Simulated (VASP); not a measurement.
# NbH2 (Fm-3m) in VASP: further runs

The runs below take NbH2 through relaxation of cell and atoms, with PBEsol.

Program: VASP 6.6.1. These are calculated values, not measurements. Logs are shortened: lines on timing, memory, paths and dates and some standing lists are left out, and cuts for length are marked.

### Step 1. The cell of the first run

It takes space group Fm-3m (No. 225, cubic). Conventional cell: a = 4.518 Å, b = 4.518 Å, c = 4.518 Å, α = 90.00°, β = 90.00°, γ = 90.00°. Within 2.6 Å of Nb (site symmetry m-3m) lie 8 H at 1.96 Å. Within 2.6 Å of H (site symmetry -43m) lie 4 Nb at 1.96 Å and 6 H at 2.26 Å.

### Step 2. Relaxation of cell and atoms, PBEsol, target pressure 4 GPa, at which the enthalpy is minimised

File INCAR:

```
SYSTEM = NbH2
ALGO = Normal ; EDIFF = 1E-6
EDIFFG = -0.002 ; ENCUT = 600
GGA = PS ; IBRION = 2
ISIF = 3 ; ISMEAR = -1
LASPH = .TRUE. ; LCHARG = .FALSE.
LREAL = .FALSE. ; LWAVE = .FALSE.
NELM = 100 ; NSW = 100
PREC = Accurate ; PSTRESS = 40.0
SIGMA = 0.05
```

File KPOINTS:

```
k-points
0
G
  16 16 16
  0 0 0
```

File POSCAR:

```
NbH2
1.0
    0.0000000000      2.2590399897      2.2590399897
    2.2590399897      0.0000000000      2.2590399897
    2.2590399897      2.2590399897      0.0000000000
Nb H
1 2
Direct
    0.0000000000      0.0000000000      0.0000000000
    0.2500000000      0.2500000000      0.2500000000
    0.7500000000      0.7500000000      0.7500000000
```

Potentials or basis: VASP PAW PBE potentials, release 64 (Nb_sv, H).

Command:

```bash
$ cat potpaw_PBE.64/Nb_sv/POTCAR potpaw_PBE.64/H/POTCAR > POTCAR
$ mpirun -np 1 vasp_std > vasp.out
```

OUTCAR:

```text
SYSTEM = NbH2
   EDIFF = 1E-6
   EDIFFG = -0.002
   ENCUT = 600
   GGA = PS
   IBRION = 2
   ISIF = 3
   ISMEAR = -1
   LASPH = .TRUE.
   LREAL = .FALSE.
   NELM = 100
   NSW = 100
   PREC = Accurate
   PSTRESS = 40.0

 ion  position               nearest neighbor table
   1  0.000  0.000  0.000-   2 1.96   3 1.96   3 1.96   3 1.96   3 1.96   2 1.96   2 1.96   2 1.96

   2  0.250  0.250  0.250-   1 1.96   1 1.96   1 1.96   1 1.96
   3  0.750  0.750  0.750-   1 1.96   1 1.96   1 1.96   1 1.96

  LATTYP: Found a face centered cubic cell.
 ALAT       =     4.5180799794

  Lattice vectors:

 A1 = (   0.0000000000,   2.2590399897,   2.2590399897)
 A2 = (   2.2590399897,   0.0000000000,   2.2590399897)
 A3 = (   2.2590399897,   2.2590399897,   0.0000000000)

Analysis of symmetry for initial positions (statically):
=====================================================================
 Subroutine PRICEL returns:
 Original cell was already a primitive cell.

 Routine SETGRP: Setting up the symmetry group for a
 face centered cubic supercell.

 Subroutine GETGRP returns: Found 48 space group operations
 (whereof 48 operations were pure point group operations)
 out of a pool of 48 trial point group operations.

The static configuration has the point symmetry O_h .

Analysis of symmetry for dynamics (positions and initial velocities):
=====================================================================
 Subroutine PRICEL returns:
 Original cell was already a primitive cell.

 Routine SETGRP: Setting up the symmetry group for a
 face centered cubic supercell.

 Subroutine GETGRP returns: Found 48 space group operations
 (whereof 48 operations were pure point group operations)
 out of a pool of 48 trial point group operations.

The dynamic configuration has the point symmetry O_h .

 Subroutine INISYM returns: Found 48 space group operations
 (whereof 48 operations are pure point group operations),
 and found     1 'primitive' translations

----------------------------------------------------------------------------------------

                                     Primitive cell

  volume of cell :      23.0569

  direct lattice vectors                    reciprocal lattice vectors
     0.000000000  2.259039990  2.259039990    -0.221332957  0.221332957  0.221332957
     2.259039990  0.000000000  2.259039990     0.221332957 -0.221332957  0.221332957
     2.259039990  2.259039990  0.000000000     0.221332957  0.221332957 -0.221332957

  length of vectors
[... 96 lines left out ...]
   NUPDOWN=      -1.0000    fix difference up-down
   EMIN   =  10.00;   EMAX   =-10.00  energy-range for DOS
   EFERMI =   0.00;   METHOD = LEGACY
   ISMEAR =    -1;   SIGMA  =   0.05  broadening in eV -4-tet -1-fermi 0-gaus
   EFERMI_NEDOS =   21; number of points for ismear=-14 and -15
   IALGO  =     38    algorithm
   IMIX   =      4    mixing-type and parameters
     AMIX     =   0.40;   BMIX     =  1.00
     AMIX_MAG =   1.60;   BMIX_MAG =  1.00
  volume/ion in A,a.u.               =       7.69        51.87
  Fermi-wavevector in a.u.,A,eV,Ry     =   1.418528  2.680630 27.377949  2.012222
  Thomas-Fermi vector in A             =   2.539644
   LORBIT       =      0    0 simple, 1 ext, 2 COOP (PROOUT), +10 PAW based schemes
   GGA     = PS    functional components
   LHFCALC =     F    Hartree Fock is set to
   AEXX    =    0.0000 exact exchange contribution
   IVDW    =     0    specifies the selected vdW correction
   LEPSILON=     F    determine dielectric tensor
   LRPA    =     F    only Hartree local field effects (RPA)
 conjugate gradient relaxation of ions
 non-spin polarized calculation
  energy-cutoff  :      600.00
  volume of cell :       23.06
 maximum number of plane-waves:       785
 NGX is ok and might be reduce to    28

--------------------------------------- Ionic step        1  -------------------------------------------

 number of electron      15.0000000 magnetization

 Free energy of the ion-electron system (eV)
  ---------------------------------------------------
  ext. energy  EPLUGINS =         0.00000000
  ---------------------------------------------------
  free energy    TOTEN  =       -18.50678694 eV

  energy without entropy =      -18.49931501  energy(sigma->0) =      -18.50305098

------------------------ aborting loop because EDIFF is reached ----------------------------------------

  FORCE on cell =-STRESS in cart. coord.  units (eV):
  Direction    XX          YY          ZZ          XY          YZ          ZX
  --------------------------------------------------------------------------------------
  -------------------------------------------------------------------------------------
  Total       -0.0517723     -0.0517723     -0.0517723      0.0000000     -0.0000000      0.0000000
  in kB       -3.5975457     -3.5975457     -3.5975457      0.0000000     -0.0000000      0.0000000
  external PRESSURE =     -43.5975457 kB  Pullay stress =      40.0000000 kB
[... 65 lines left out ...]
--------------------------------------- Ionic step        3  -------------------------------------------

 number of electron      15.0000001 magnetization

 Free energy of the ion-electron system (eV)
  ---------------------------------------------------
  ext. energy  EPLUGINS =         0.00000000
  ---------------------------------------------------
  free energy    TOTEN  =       -18.50125845 eV

  energy without entropy =      -18.49403989  energy(sigma->0) =      -18.49764917

 E-fermi :  10.5076     XC(G=0): -12.4171

 val. band max:       10.4923020256   @ k =  -0.2500   0.2500   0.0625
 cond. band min:      10.5162839844   @ k =   0.2500   0.1875   0.0625
 fundamental gap:      0.0239819588
 Fermi energy:        10.5076237093

 k-point     1 :       0.0000    0.0000    0.0000
  band No.  band energies     occupation
      1     -44.7574      2.00000
      2     -20.5093      2.00000
      3     -20.5093      2.00000
      4     -20.5093      2.00000
      5      -0.4676      2.00000
      6       9.0464      2.00000
      7       9.0464      2.00000
      8       9.0464      2.00000
      9       9.3523      2.00000
     10      11.8595      0.00000
     11      11.8595      0.00000
[... 309 lines left out ...]
 k-point    24 :      -0.0625    0.0625    0.0000
  band No.  band energies     occupation
      1     -44.7468      2.00000
      2     -20.5900      2.00000
      3     -20.5309      2.00000
      4     -20.5147      2.00000
      5      -0.1662      2.00000
      6       7.1731      2.00000
      7       9.1919      2.00000
      8       9.2176      2.00000
      9      11.5839      0.00000
     10      11.6073      0.00000
     11      11.8527      0.00000

 [... further k-points ...]
[... 5 lines left out ...]
  --------------------------------------------------------------------------------------
  -------------------------------------------------------------------------------------
  Total        0.5651420      0.5651420      0.5651420     -0.0000000     -0.0000000      0.0000000
  in kB       40.1358496     40.1358496     40.1358496     -0.0000000     -0.0000000      0.0000000
  external PRESSURE =       0.1358496 kB  Pullay stress =      40.0000000 kB
[... 22 lines left out ...]
  energy  without entropy=      -18.4940398861  energy(sigma->0) =      -18.49764917

  enthalpy is  TOTEN    =       -17.9380293102 eV   P V=        0.5632291369

 reached required accuracy - stopping structural energy minimisation
```

CONTCAR:

```text
NbH2
   1.00000000000000
     0.0000000000000000    2.2426865045199982    2.2426865045199982
     2.2426865045199982    0.0000000000000000    2.2426865045199982
     2.2426865045199982    2.2426865045199982    0.0000000000000000
  Nb              H
     1     2
Direct
     0.0000000000000000    0.0000000000000000    0.0000000000000000
     0.2500000000000000    0.2500000000000000    0.2500000000000000
     0.7500000000000000    0.7500000000000000    0.7500000000000000

  0.00000000E+00  0.00000000E+00  0.00000000E+00
  0.00000000E+00  0.00000000E+00  0.00000000E+00
  0.00000000E+00  0.00000000E+00  0.00000000E+00
```

Run time: 89 s. Hardware: 1 thread of Oxide Virtual Turin-like, shared host; peak memory 0.17 GiB.

What came out:

```
Free energy                                                : -18.5013 eV
Relaxed volume                                             : 7.52 Å³/atom
Relaxed cell                                               : a = 3.172 Å, b = 3.172 Å, c = 3.172 Å, α = 60.00°, β = 60.00°, γ = 60.00°
Space group after relaxing (to 0.1 Å)                      : Fm-3m (No. 225)
Energy change on relaxing (the run minimises the enthalpy) : +1.8 meV/atom
Ionic steps                                                : 3
Pressure after relaxing                                    : 4.0 GPa
Band gap on the k mesh                                     : zero (an odd number of electrons rules out a gap without spin polarisation)
```

The path:
| step | energy change (eV) | largest force (eV/Å) | pressure (GPa) | volume (Å³) |
| --- | --- | --- | --- | --- |
| 1 | 0.0000 | 0.0000 | -0.36 | 23.06 |
| 2 | 0.0115 | 0.0000 | 5.84 | 22.37 |
| 3 | 0.0055 | 0.0000 | 4.01 | 22.56 |

Final structure:
```
Nb H
1.0
     0.00000    2.24269    2.24269
     2.24269    0.00000    2.24269
     2.24269    2.24269    0.00000
Nb H
1 2
Direct
  0.00000 0.00000 0.00000
  0.25000 0.25000 0.25000
  0.75000 0.75000 0.75000
```

Levels at points of the mesh, in eV from the Fermi level:
| k point | band 4 | band 5 | band 6 | band 7 | band 8 | band 9 | band 10 | band 11 |
| --- | --- | --- | --- | --- | --- | --- | --- | --- |
| (0.00, 0.00, 0.00) | -31.02 | -10.98 | -1.46 | -1.46 | -1.46 | -1.16 | 1.35 | 1.35 |
| (0.50, 0.00, 0.00) | -31.12 | -8.68 | -4.93 | -1.31 | -1.31 | 2.84 | 2.84 | 5.09 |
| (0.50, 0.50, 0.00) | -31.29 | -7.85 | -4.98 | -4.63 | 3.03 | 3.10 | 3.10 | 7.34 |

Caveat: the cell is relaxed towards a set pressure, so the run minimises the enthalpy, not the energy; the PAW data sets were made with another functional, which shifts forces and pressure a little; an odd number of electrons without spin polarisation forces a metal; a magnetic or distorted state may lie lower.

### Step 3. Relaxation of cell and atoms, PBEsol, target pressure 7 GPa, at which the enthalpy is minimised

File INCAR:

```
PREC = Accurate
ENCUT = 600
EDIFF = 1E-7
ISMEAR = -1
SIGMA = 0.05
LREAL = False
LASPH = True
NELM = 60
ALGO = Normal
ISIF = 3
LWAVE = False
LCHARG = False
GGA = PS
IBRION = 2
NSW = 100
EDIFFG = -0.002
PSTRESS = 70.0
```

File KPOINTS:

```
regular mesh
0
Gamma
  16 16 16
```

POSCAR is that of step 2.

Potentials or basis: VASP PAW PBE potentials, release 64 (Nb_sv, H).

Command:

```bash
$ cat potpaw_PBE.64/Nb_sv/POTCAR potpaw_PBE.64/H/POTCAR > POTCAR
$ mpirun -np 1 vasp_std > vasp.out
```

Wall time 1.9 min (1 thread of Oxide Virtual Turin-like, shared host); peak memory 0.17 GiB.

Results (log left out):

| Quantity | Value |
| --- | --- |
| Free energy | -18.4905 eV |
| Relaxed volume | 7.42 Å³/atom |
| Relaxed cell | a = 3.157 Å, b = 3.157 Å, c = 3.157 Å, α = 60.00°, β = 60.00°, γ = 60.00° |
| Space group after relaxing (to 0.1 Å) | Fm-3m (No. 225) |
| Energy change on relaxing (the run minimises the enthalpy) | +5.4 meV/atom |
| Ionic steps | 3 |
| Pressure after relaxing | 7.0 GPa |
| Band gap on the k mesh | zero (an odd number of electrons rules out a gap without spin polarisation) |

The path:
```
step  energy change (eV)  largest force (eV/Å)  pressure (GPa)  volume (Å³)
   1              0.0000                0.0000           -0.36        23.06
   2              0.0353                0.0000           10.60        21.90
   3              0.0162                0.0000            7.00        22.25
```

Final structure:
```
Nb H
1.0
     0.00000    2.23226    2.23226
     2.23226    0.00000    2.23226
     2.23226    2.23226    0.00000
Nb H
1 2
Direct
  0.00000 0.00000 0.00000
  0.25000 0.25000 0.25000
  0.75000 0.75000 0.75000
```

Levels at points of the mesh, in eV from the Fermi level:
| k point | band 6 | band 7 | band 8 | band 9 | band 10 | band 11 |
| --- | --- | --- | --- | --- | --- | --- |
| (0.00, 0.00, 0.00) | -1.49 | -1.49 | -1.49 | -1.18 | 1.38 | 1.38 |
| (0.50, 0.00, 0.00) | -4.92 | -1.34 | -1.34 | 2.90 | 2.90 | 5.09 |
| (0.50, 0.50, 0.00) | -4.97 | -4.71 | 3.09 | 3.16 | 3.16 | 7.42 |

Caveat: the cell is relaxed towards a set pressure, so the run minimises the enthalpy, not the energy; the PAW data sets were made with another functional, which shifts forces and pressure a little; an odd number of electrons without spin polarisation forces a metal; a magnetic or distorted state may lie lower.

### Step 4. Relaxation of cell and atoms, PBEsol, target pressure 10 GPa, at which the enthalpy is minimised

File INCAR:

```
ALGO = Normal ; EDIFF = 1E-6
EDIFFG = -0.002 ; ENCUT = 600
GGA = PS ; IBRION = 2
ISIF = 3 ; ISMEAR = -1
LASPH = T ; LCHARG = F
LREAL = F ; LWAVE = F
NELM = 60 ; NSW = 100
PREC = Accurate ; PSTRESS = 100.0
SIGMA = 0.05
```

File KPOINTS:

```
k-points
0
Gamma
  16 16 16
```

POSCAR is that of step 3.

Command:

```bash
$ cat potpaw_PBE.64/Nb_sv/POTCAR potpaw_PBE.64/H/POTCAR > POTCAR
$ mpirun -np 1 vasp_std > vasp.out
```

It took 99 s on 1 thread of Oxide Virtual Turin-like, shared host; peak memory 0.17 GiB.

It converged, with:

```yaml
Free_energy: -18.4751 eV
Relaxed_volume: 7.32 Å³/atom
Relaxed_cell: a = 3.143 Å, b = 3.143 Å, c = 3.143 Å, α = 60.00°, β = 60.00°, γ = 60.00°
Space_group_after_relaxing_to_0.1_Å: Fm-3m (No. 225)
Energy_change_on_relaxing_the_run_minimises_the_enthalpy: +10.6 meV/atom
Ionic_steps: 3
Pressure_after_relaxing: 10.0 GPa
Band_gap_on_the_k_mesh: zero (an odd number of electrons rules out a gap without spin polarisation)
```

Step by step:
| step | energy change (eV) | largest force (eV/Å) | pressure (GPa) | volume (Å³) |
| --- | --- | --- | --- | --- |
| 1 | 0.0000 | 0.0000 | -0.36 | 23.06 |
| 2 | 0.0731 | 0.0000 | 15.78 | 21.44 |
| 3 | 0.0317 | 0.0000 | 10.00 | 21.95 |

Final structure:
```xyz
3
Lattice="0.0000 2.2224 2.2224 2.2224 0.0000 2.2224 2.2224 2.2224 0.0000" Properties=species:S:1:pos:R:3 pbc="T T T"
Nb    0.0000    0.0000    0.0000
H     1.1112    1.1112    1.1112
H     3.3337    3.3337    3.3337
```

Levels at points of the mesh, in eV from the Fermi level:
```csv
k point,band 4,band 5,band 6,band 7,band 8,band 9,band 10,band 11
"(0.00, 0.00, 0.00)",-30.96,-11.12,-1.51,-1.51,-1.51,-1.20,1.41,1.41
"(0.50, 0.00, 0.00)",-31.07,-8.85,-4.92,-1.36,-1.36,2.95,2.95,5.09
"(0.50, 0.50, 0.00)",-31.26,-8.04,-4.96,-4.78,3.15,3.23,3.23,7.50
```

Caveat: the cell is relaxed towards a set pressure, so the run minimises the enthalpy, not the energy; the PAW data sets were made with another functional, which shifts forces and pressure a little; an odd number of electrons without spin polarisation forces a metal; a magnetic or distorted state may lie lower.

### Step 5. Summary

```tsv
cell	gap on the mesh (eV)	pressure (GPa)
relaxed to 4 GPa	none	4.0
relaxed to 7 GPa	none	7.0
relaxed to 10 GPa	none	10.0
```

Alike in all rows: task relaxation of cell and atoms; level PBEsol; potentials or basis VASP PAW PBE potentials, release 64 (Nb_sv, H); no spin polarisation; k mesh 16 × 16 × 16; cutoff (eV) 600; smearing fermi-dirac 0.05 eV.

Caveats: the cell is relaxed towards a set pressure, so the run minimises the enthalpy, not the energy; the PAW data sets were made with another functional, which shifts forces and pressure a little; an odd number of electrons without spin polarisation forces a metal; a magnetic or distorted state may lie lower.

Absolute energies hang on the potentials; compare differences alone.

The gap in the log of VASP goes by the Fermi energy; the results here count the filled bands.